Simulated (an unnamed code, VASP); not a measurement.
Sr in VASP and in the unnamed code

Contents of INCAR:

```
SYSTEM = Sr
  PREC = Accurate
  ENCUT = 520
  EDIFF = 1E-7
  ISMEAR = 0
  SIGMA = 0.15
  LREAL = .FALSE.
  LASPH = .TRUE.
  NELM = 80
  ALGO = Fast
  ISIF = 2
  LWAVE = .FALSE.
  LCHARG = .FALSE.
  GGA = PE
  NBANDS = 11
```

KPOINTS

```
Automatic mesh
0
G
  20 20 20
  0 0 0
```

Contents of POSCAR:

```
Sr
1.0
   -2.2351727058      2.2351727058      2.6822072469
    2.2351727058     -2.2351727058      2.6822072469
    2.2351727058      2.2351727058     -2.6822072469
Sr
1
Direct
    0.0000000000      0.0000000000      0.0000000000
```

Input for the unnamed code:

```yaml
crystal:
  lattice:
    - [-2.2351727058, 2.2351727058, 2.6822072469]
    - [2.2351727058, -2.2351727058, 2.6822072469]
    - [2.2351727058, 2.2351727058, -2.6822072469]
  atoms:
    - { symbol: Sr, position: [0.0, 0.0, 0.0] }
basis:
  ecutwfc: 420
kpoints:
  mp_grid: { grid: [20, 20, 20] }
hamiltonian:
  xc: pbe
scf:
  occupations: { method: gaussian, width: 0.15 }
output:
  forces: true
  stress: true
  eigenvalues: true
```

Alike in both runs: task single point; functional PBE; k mesh 20 × 20 × 20; occupations gaussian, width 0.15 eV; no spin polarisation.

|  | VASP | unnamed code |
| --- | --- | --- |
| version | VASP 6.6.1 | unnamed code |
| potentials or method | VASP PAW PBE potentials, release 64 (Sr_sv) | scalar-relativistic, plane waves, PAW |
| plane-wave cutoff (eV) | 520 | 420 |
| valence electrons in the cell | 10 | 10 |

```tsv
	VASP	unnamed code	unnamed code less VASP
gap on the k mesh at the Fermi level (eV)	none	none	-
pressure (GPa)	0.2	0.2	0.00
traceless stress, the component that is largest in VASP (GPa)	0.10	0.10	+0.004
```

A gap of «none» marks a metal or a gap that the smearing closes.
